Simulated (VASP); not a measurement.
# Ni2Ge (P6_3/mmc) in VASP: notebook

Ni2Ge is run at these levels: r2SCAN; tasks: single point.

Everything below comes from runs of VASP 6.6.1. Logs are shortened: lines on timing, memory, paths and dates and some standing lists are left out, and cuts for length are marked.

## 1. The cell of the first run

It takes space group P6_3/mmc (No. 194, hexagonal). Conventional cell: a = 4.058 Å, b = 4.058 Å, c = 4.977 Å, α = 90.00°, β = 90.00°, γ = 120.00°. Within 3.1 Å of Ni (site symmetry -6m2) lie 5 Ge at 2.34 to 2.49 Å and 6 Ni at 2.65 Å. Ni (site symmetry -3m) has 8 Ni at 2.49 to 2.65 Å and 6 Ge at 2.65 Å within 3.3 Å. Ge (site symmetry -6m2) has 11 Ni at 2.34 to 2.65 Å within 3.1 Å.

## 2. Single point, r2SCAN (biaxial strain in the a-b plane: +2.0 %)

Input file POSCAR:

```
Ni2Ge
1.0
    4.0577033350      0.0000000000      0.0000000000
   -2.0288516675      3.5140741691      0.0000000000
    0.0000000000      0.0000000000      4.9769270369
Ni Ge
4 2
Direct
    0.6666666667      0.3333333333      0.2500000000
    0.3333333333      0.6666666667      0.7500000000
    0.0000000000      0.0000000000      0.0000000000
    0.0000000000      0.0000000000      0.5000000000
    0.6666666667      0.3333333333      0.7500000000
    0.3333333333      0.6666666667      0.2500000000
```

Input file INCAR.step1:

```
PREC = Accurate
ENCUT = 520
ISMEAR = 0
SIGMA = 0.1
LREAL = F
LASPH = T
NELM = 60
NBANDS = 43
GGA = PE
ALGO = Normal
EDIFF = 1E-4
LWAVE = T
LCHARG = F
```

Input file INCAR.step2:

```
PREC = Accurate
ENCUT = 520
EDIFF = 1E-6
ISMEAR = 0
SIGMA = 0.1
LREAL = F
LASPH = T
NELM = 60
ALGO = Normal
ISIF = 2
LWAVE = F
LCHARG = T
METAGGA = R2SCAN
LMIXTAU = T
LELF = T
LVHAR = T
NBANDS = 43
ISTART = 1
```

Input file KPOINTS:

```
regular mesh
0
Gamma
  12 12 8
```

Potentials or basis: VASP PAW PBE potentials, release 64 (Ni, Ge_d).

Run with:

```console
$ cat potpaw_PBE.64/Ni/POTCAR potpaw_PBE.64/Ge_d/POTCAR > POTCAR
$ cp INCAR.step1 INCAR
$ mpirun -np 1 vasp_std > vasp.out
$ cp INCAR.step2 INCAR
$ mpirun -np 1 vasp_std > vasp.out
```

OUTCAR:

```text
PREC = Accurate
   ENCUT = 520
   EDIFF = 1E-6
   ISMEAR = 0
   LREAL = F
   LASPH = T
   NELM = 60
   ISIF = 2
   METAGGA = R2SCAN
   ISTART = 1

 ion  position               nearest neighbor table
   1  0.667  0.333  0.250-   6 2.34   6 2.34   6 2.34   5 2.49   5 2.49   3 2.65   4 2.65   3 2.65
                             4 2.65   3 2.65   4 2.65
   2  0.333  0.667  0.750-   5 2.34   5 2.34   5 2.34   6 2.49   6 2.49   3 2.65   4 2.65   4 2.65
                             3 2.65   4 2.65   3 2.65
   3  0.000  0.000  0.000-   4 2.49   4 2.49   1 2.65   5 2.65   6 2.65   2 2.65   2 2.65   6 2.65
                             1 2.65   5 2.65   1 2.65   5 2.65   2 2.65   6 2.65
   4  0.000  0.000  0.500-   3 2.49   3 2.49   1 2.65   5 2.65   6 2.65   2 2.65   2 2.65   6 2.65
                             1 2.65   5 2.65   1 2.65   5 2.65   2 2.65   6 2.65
   5  0.667  0.333  0.750-   2 2.34   2 2.34   2 2.34   1 2.49   1 2.49   3 2.65   4 2.65   3 2.65
                             4 2.65   3 2.65   4 2.65
   6  0.333  0.667  0.250-   1 2.34   1 2.34   1 2.34   2 2.49   2 2.49   3 2.65   4 2.65   4 2.65
                             3 2.65   4 2.65   3 2.65

  LATTYP: Found a hexagonal cell.
 ALAT       =     4.0577033350
 C/A-ratio  =     1.2265379270

  Lattice vectors:

 A1 = (   4.0577033350,   0.0000000000,   0.0000000000)
 A2 = (  -2.0288516675,   3.5140741691,   0.0000000000)
 A3 = (   0.0000000000,   0.0000000000,   4.9769270369)

Analysis of symmetry for initial positions (statically):
=====================================================================
 Subroutine PRICEL returns:
 Original cell was already a primitive cell.

 Routine SETGRP: Setting up the symmetry group for a
 hexagonal supercell.

 Subroutine GETGRP returns: Found 24 space group operations
 (whereof 12 operations were pure point group operations)
 out of a pool of 24 trial point group operations.

The static configuration has the point symmetry D_3d.
 The point group associated with its full space group is D_6h.

Analysis of symmetry for dynamics (positions and initial velocities):
=====================================================================
 Subroutine PRICEL returns:
 Original cell was already a primitive cell.

 Routine SETGRP: Setting up the symmetry group for a
 hexagonal supercell.

 Subroutine GETGRP returns: Found 24 space group operations
 (whereof 12 operations were pure point group operations)
 out of a pool of 24 trial point group operations.

The dynamic configuration has the point symmetry D_3d.
 The point group associated with its full space group is D_6h.

 Subroutine INISYM returns: Found 24 space group operations
 (whereof 12 operations are pure point group operations),
 and found     1 'primitive' translations

----------------------------------------------------------------------------------------

                                     Primitive cell

  volume of cell :      70.9664

  direct lattice vectors                    reciprocal lattice vectors
     4.057703335  0.000000000  0.000000000     0.246444828  0.142284988  0.000000000
    -2.028851668  3.514074169  0.000000000     0.000000000  0.284569975  0.000000000
     0.000000000  0.000000000  4.976927037     0.000000000  0.000000000  0.200927197

  length of vectors
     4.057703335  4.057703335  4.976927037     0.284569975  0.284569975  0.200927197

  position of ions in fractional coordinates (direct lattice)
     0.666666667  0.333333333  0.250000000
     0.333333333  0.666666667  0.750000000
     0.000000000  0.000000000  0.000000000
     0.000000000  0.000000000  0.500000000
     0.666666667  0.333333333  0.750000000
     0.333333333  0.666666667  0.250000000

  ion indices of the primitive-cell ions
   primitive index   ion index
                 1           1
                 2           2
                 3           3
                 4           4
                 5           5
                 6           6

----------------------------------------------------------------------------------------

 KPOINTS: regular mesh

Automatic generation of k-mesh.
 Grid dimensions read from file:
 generate k-points for:   12   12    8

 Generating k-lattice:

  Cartesian coordinates                     Fractional coordinates (reciprocal lattice)
     0.020537069  0.011857082  0.000000000     0.083333333  0.000000000  0.000000000
     0.000000000  0.023714165  0.000000000     0.000000000  0.083333333  0.000000000
     0.000000000  0.000000000  0.025115900     0.000000000  0.000000000  0.125000000

  Length of vectors
     0.023714165  0.023714165  0.025115900

  Shift w.r.t. Gamma in fractional coordinates (k-lattice)
     0.000000000  0.000000000  0.000000000

 Subroutine IBZKPT returns following result:
 ===========================================

 Found     95 irreducible k-points:

 Following reciprocal coordinates:
            Coordinates               Weight
  0.000000  0.000000  0.000000      1.000000
  0.083333 -0.000000  0.000000      6.000000
  0.166667 -0.000000  0.000000      6.000000
  0.250000 -0.000000  0.000000      6.000000
  0.333333  0.000000  0.000000      6.000000
  0.416667 -0.000000  0.000000      6.000000
[... 16 lines left out ...]
  0.250000 -0.000000  0.125000     12.000000
  0.333333  0.000000  0.125000     12.000000
 [... further k-points ...]
   k-points           NKPTS =     95   k-points in BZ     NKDIM =     95   number of bands    NBANDS=     43
   number of dos      NEDOS =    301   number of ions     NIONS =      6
   total plane-waves  NPLWV =  36000
   dimension x,y,z NGX =    30 NGY =   30 NGZ =   40
   dimension x,y,z NGXF=    60 NGYF=   60 NGZF=   80
   ions per type =               4   2
   NGX,Y,Z   is equivalent  to a cutoff of  12.29, 12.29, 13.36 a.u.
   NGXF,Y,Z  is equivalent  to a cutoff of  24.58, 24.58, 26.72 a.u.
 SYSTEM =  unknown system
   PREC   = accura    normal or accurate (medium, high low for compatibility)
   ISTART =      1    job   : 0-new  1-cont  2-samecut
   ICHARG =      0    charge: 1-file 2-atom 10-const
   ISPIN  =      1    spin polarized calculation?
   LNONCOLLINEAR =      F non collinear calculations
   LSORBIT =      F    spin-orbit coupling
   LASPH  =      T    aspherical Exc in radial PAW
   ENCUT  =  520.0 eV  38.22 Ry    6.18 a.u.   7.54  7.54  9.25*2*pi/ulx,y,z
   NELM   =     60;   NELMIN=  2; NELMDL=  0     # of ELM steps
   EDIFF  = 0.1E-05   stopping-criterion for ELM
   LREAL  =      F    real-space projection
   EDIFFG = 0.1E-04   stopping-criterion for IOM
   NSW    =      0    number of steps for IOM
   IBRION =     -1    ionic relax: 0-MD 1-quasi-New 2-CG
   NFREE  =      0    steps in history (QN), initial steepest desc. (CG)
   ISIF   =      2    stress and relaxation
   ISYM   =      2    0-nonsym 1-usesym 2-fastsym
   POTIM  = 0.5000    time-step for ionic-motion
   TEBEG  =    0.0;   TEEND  =   0.0 temperature during run
   PSTRESS=    0.0 pullay stress
   NELECT =      68.0000    total number of electrons
   NUPDOWN=      -1.0000    fix difference up-down
   EMIN   =  10.00;   EMAX   =-10.00  energy-range for DOS
   EFERMI =   0.00;   METHOD = LEGACY
   ISMEAR =     0;   SIGMA  =   0.10  broadening in eV -4-tet -1-fermi 0-gaus
   EFERMI_NEDOS =   21; number of points for ismear=-14 and -15
   IALGO  =     38    algorithm
   IMIX   =      4    mixing-type and parameters
     AMIX     =   0.40;   BMIX     =  1.00
     AMIX_MAG =   1.60;   BMIX_MAG =  1.00
  volume/ion in A,a.u.               =      11.83        79.82
  Fermi-wavevector in a.u.,A,eV,Ry     =   1.613963  3.049948 35.441508  2.604877
  Thomas-Fermi vector in A             =   2.708948
   LORBIT       =      0    0 simple, 1 ext, 2 COOP (PROOUT), +10 PAW based schemes
   METAGGA = R2SCAN    functional components
   LHFCALC =     F    Hartree Fock is set to
   AEXX    =    0.0000 exact exchange contribution
   IVDW    =     0    specifies the selected vdW correction
   LEPSILON=     F    determine dielectric tensor
   LRPA    =     F    only Hartree local field effects (RPA)
 non-spin polarized calculation
 Gauss-broadening in eV      SIGMA  =   0.10
  energy-cutoff  :      520.00
  volume of cell :       70.97
 maximum number of plane-waves:      1936
   NGX = 15   NGY = 15   NGZ = 19

 number of electron      67.9999926 magnetization

 Free energy of the ion-electron system (eV)
  ---------------------------------------------------
  ext. energy  EPLUGINS =         0.00000000
  ---------------------------------------------------
  free energy    TOTEN  =       -76.96204620 eV

  energy without entropy =      -76.94340538  energy(sigma->0) =      -76.95272579

 E-fermi :   9.7848     XC(G=0): -14.3818

 val. band max:        9.7790416482   @ k =   0.2500   0.0833   0.2500
 cond. band min:       9.7870192960   @ k =   0.2500   0.1667   0.3750
 fundamental gap:      0.0079776477
 Fermi energy:         9.7848227864

 k-point     1 :       0.0000    0.0000    0.0000
  band No.  band energies     occupation
      1     -15.8043      2.00000
      2     -15.7934      2.00000
      3     -15.7717      2.00000
      4     -15.7717      2.00000
      5     -15.7382      2.00000
      6     -15.7382      2.00000
[... 35 lines left out ...]
     42      14.5020      0.00000
     43      18.8213      0.00000

 k-point     2 :       0.0833   -0.0000    0.0000
  band No.  band energies     occupation
      1     -15.8039      2.00000
      2     -15.7933      2.00000
      3     -15.7720      2.00000
      4     -15.7714      2.00000
      5     -15.7389      2.00000
      6     -15.7380      2.00000
[... 35 lines left out ...]
     42      14.9451      0.00000
     43      18.1994      0.00000

 k-point     3 :       0.1667   -0.0000    0.0000
  band No.  band energies     occupation
      1     -15.8029      2.00000
      2     -15.7931      2.00000
      3     -15.7729      2.00000
      4     -15.7705      2.00000
      5     -15.7405      2.00000
      6     -15.7388      2.00000
[... 35 lines left out ...]
     42      16.5754      0.00000
     43      17.2997      0.00000

 k-point     4 :       0.2500   -0.0000    0.0000
  band No.  band energies     occupation
      1     -15.8015      2.00000
      2     -15.7929      2.00000
      3     -15.7742      2.00000
      4     -15.7696      2.00000
      5     -15.7426      2.00000
      6     -15.7406      2.00000
[... 863 lines left out ...]
     42      16.6011      0.00000
     43      16.7830      0.00000

 k-point    23 :       0.2500   -0.0000    0.1250
  band No.  band energies     occupation
      1     -15.8007      2.00000
      2     -15.7926      2.00000
      3     -15.7731      2.00000
      4     -15.7688      2.00000
      5     -15.7447      2.00000
      6     -15.7406      2.00000
[... 35 lines left out ...]
     42      16.6956      0.00000
     43      18.1174      0.00000

 k-point    24 :       0.3333    0.0000    0.1250
  band No.  band energies     occupation
      1     -15.7992      2.00000
      2     -15.7926      2.00000
      3     -15.7740      2.00000
      4     -15.7680      2.00000
      5     -15.7457      2.00000
      6     -15.7417      2.00000
[... 35 lines left out ...]
     42      17.5213      0.00000
     43      18.4263      0.00000

 [... further k-points ...]
[... 5 lines left out ...]
  --------------------------------------------------------------------------------------
  -------------------------------------------------------------------------------------
  Total       -3.4979212     -3.4979212     -0.0900340      0.0000000      0.0000000     -0.0000000
  in kB      -78.9710867    -78.9710867     -2.0326601      0.0000000      0.0000000     -0.0000000
  external PRESSURE =     -53.3249445 kB  Pullay stress =       0.0000000 kB

 VOLUME and BASIS-vectors are now :
 -----------------------------------------------------------------------------
  energy-cutoff  :      520.00
  volume of cell :       70.97
      direct lattice vectors                 reciprocal lattice vectors
     4.057703335  0.000000000  0.000000000     0.246444828  0.142284988  0.000000000
    -2.028851668  3.514074169  0.000000000     0.000000000  0.284569975  0.000000000
     0.000000000  0.000000000  4.976927037     0.000000000  0.000000000  0.200927197

 POSITION                                       TOTAL-FORCE (eV/Angst)
 -----------------------------------------------------------------------------------
      2.02885      1.17136      1.24423         0.000000      0.000000      0.000000
     -0.00000      2.34272      3.73270        -0.000000     -0.000000      0.000000
      0.00000      0.00000      0.00000        -0.000000      0.000000      0.000000
      0.00000      0.00000      2.48846        -0.000000      0.000000      0.000000
      2.02885      1.17136      3.73270         0.000000      0.000000      0.000000
     -0.00000      2.34272      1.24423        -0.000000     -0.000000      0.000000
 -----------------------------------------------------------------------------------
    total drift:                               -0.000000      0.000000     -0.000000

  FREE ENERGIE OF THE ION-ELECTRON SYSTEM (eV)
  ---------------------------------------------------
  free  energy   TOTEN  =       -76.9620462002 eV

  energy  without entropy=      -76.9434053804  energy(sigma->0) =      -76.95272579
```

It took 18 min on 1 thread of Intel Xeon Platinum 8259CL at 2.50GHz (Skylake/Cascade Lake), shared host; peak memory 0.35 GiB.

Results:

```
Free energy            : -76.9620 eV
Pressure               : -5.3 GPa
Band gap on the k mesh : zero (bands 34 and 35 overlap by 2.70 eV)
```

Levels at points of the mesh, in eV from the Fermi level:
```tsv
k point	band 32	band 33	band 34	band 35	band 36	band 37
(0.00, 0.00, 0.00)	-0.61	0.21	2.10	2.56	2.56	2.76
(0.50, 0.00, 0.00)	-1.07	-1.02	-0.64	-0.49	0.73	1.72
(0.00, 0.00, 0.50)	-1.13	1.45	1.45	3.16	3.16	3.16
(0.50, 0.00, 0.50)	-1.19	-0.82	-0.82	0.88	0.88	2.47
```

Caveat: the cell differs from its parent crystal (biaxial strain in the a-b plane: +2.0 %); the stress differs along the axes, from -8 to -0 GPa; the PAW data sets were made with another functional, which shifts forces and pressure a little. Spin polarisation is off, so any magnetic state and its effect on volume and gap are missing.

## 3. Single point, r2SCAN (biaxial strain in the a-b plane: +3.0 %, then relaxed in part)

Edit POSCAR of step 2 so:

```diff
@@ -2,5 +2,5 @@
 1.0
-    4.0577033350      0.0000000000      0.0000000000
-   -2.0288516675      3.5140741691      0.0000000000
-    0.0000000000      0.0000000000      4.9769270369
+    4.0974847402      0.0000000000      0.0000000000
+   -2.0487423701      3.5485258767      0.0000000000
+    0.0000000000      0.0000000000      4.9442159643
 Ni Ge
```

Edit INCAR.step1 of step 2 so:

```diff
@@ -6,3 +6,3 @@
 LASPH = T
-NELM = 60
+NELM = 80
 NBANDS = 43
```

Input file INCAR.step2:

```
PREC = Accurate
ENCUT = 520
EDIFF = 1E-6
ISMEAR = 0
SIGMA = 0.1
LREAL = F
LASPH = T
NELM = 80
ALGO = Normal
ISIF = 2
LWAVE = F
LCHARG = F
METAGGA = R2SCAN
LMIXTAU = T
NBANDS = 43
ISTART = 1
```

KPOINTS is that of step 2.

Potentials or basis: VASP PAW PBE potentials, release 64 (Ni, Ge_d).

Run with:

```console
$ cat potpaw_PBE.64/Ni/POTCAR potpaw_PBE.64/Ge_d/POTCAR > POTCAR
$ cp INCAR.step1 INCAR
$ mpirun -np 1 vasp_std > vasp.out
$ cp INCAR.step2 INCAR
$ mpirun -np 1 vasp_std > vasp.out
```

It took 19 min on 1 thread of Intel Xeon Platinum 8259CL at 2.50GHz (Skylake/Cascade Lake), shared host; peak memory 0.35 GiB.

It converged, with:

```yaml
Free_energy: -76.8785 eV
Pressure: -7.5 GPa
Band_gap_on_the_k_mesh: zero (bands 34 and 35 overlap by 2.53 eV)
```

Stress tensor (GPa, compression positive):
```
-11.31   0.00   0.00
  0.00 -11.31   0.00
  0.00   0.00   0.13
```

Levels at points of the mesh, in eV from the Fermi level:
```tsv
k point	band 30	band 31	band 32	band 33	band 34	band 35	band 36	band 37	band 38	band 39
(0.00, 0.00, 0.00)	-0.93	-0.60	-0.60	0.26	1.92	2.44	2.44	2.64	2.64	3.10
(0.50, 0.00, 0.00)	-1.23	-1.14	-1.01	-1.00	-0.62	-0.46	0.71	1.67	2.90	3.60
(0.00, 0.00, 0.50)	-1.12	-1.12	-1.12	1.34	1.34	3.08	3.08	3.08	3.08	4.68
(0.50, 0.00, 0.50)	-1.42	-1.17	-1.17	-0.80	-0.80	0.87	0.87	2.35	2.35	6.56
```

Caveat: the cell differs from its parent crystal (biaxial strain in the a-b plane: +3.0 %, then relaxed in part); the stress differs along the axes, from -11 to 0 GPa; the PAW data sets were made with another functional, which shifts forces and pressure a little.
